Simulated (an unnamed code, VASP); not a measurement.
# MgO: VASP beside the unnamed code

```xyz
2
Lattice="0.0000 2.0796 2.0796 2.0796 0.0000 2.0796 2.0796 2.0796 0.0000" Properties=species:S:1:pos:R:3 pbc="T T T"
Mg    0.0000    0.0000    0.0000
O     2.0796    2.0796    2.0796
```

Alike in both runs: functional LDA; k mesh 10 × 10 × 10; no spin polarisation.

The unnamed code relaxed the structure, and its values are those at the end. VASP's run is a single point on that final structure, the one shown.

|  | VASP | unnamed code |
| --- | --- | --- |
| version | VASP 6.6.1 | unnamed code |
| potentials or method | VASP PAW LDA potentials, release 64 (Mg_sv, O) | scalar-relativistic, plane waves, PAW |
| plane-wave cutoff (eV) | 840 | 420 |
| occupations | gaussian, width 0.01 eV | fixed |
| valence electrons in the cell | 16 | 16 |

|  | VASP | unnamed code | unnamed code less VASP |
| --- | --- | --- | --- |
| gap on the k mesh at the Fermi level (eV) | 5.05 | 5.03 | -0.011 |
| least direct gap on the mesh (eV) | 5.05 | 5.03 | -0.011 |
| pressure (GPa) | 0.6 | 0.0 | -0.63 |

LDA's correlation is that of Perdew and Zunger in VASP and of Perdew and Wang (1992) in the unnamed code.

Time and hardware:

- unnamed code: 1.3 s of wall time on 1 thread of an Intel Xeon 6975P-C (Granite Rapids), started by `dft run input.yaml --threads 1 --pin off --max-ram 2560MiB --backend cpu --events-out ev --progress --plain --runs-dir out`.

Each time is that of a single run on a shared host, so it is rough. The unnamed code's time covers its whole relaxation, of 3 steps. The unnamed code was a development build. These times show the scale of the cost.
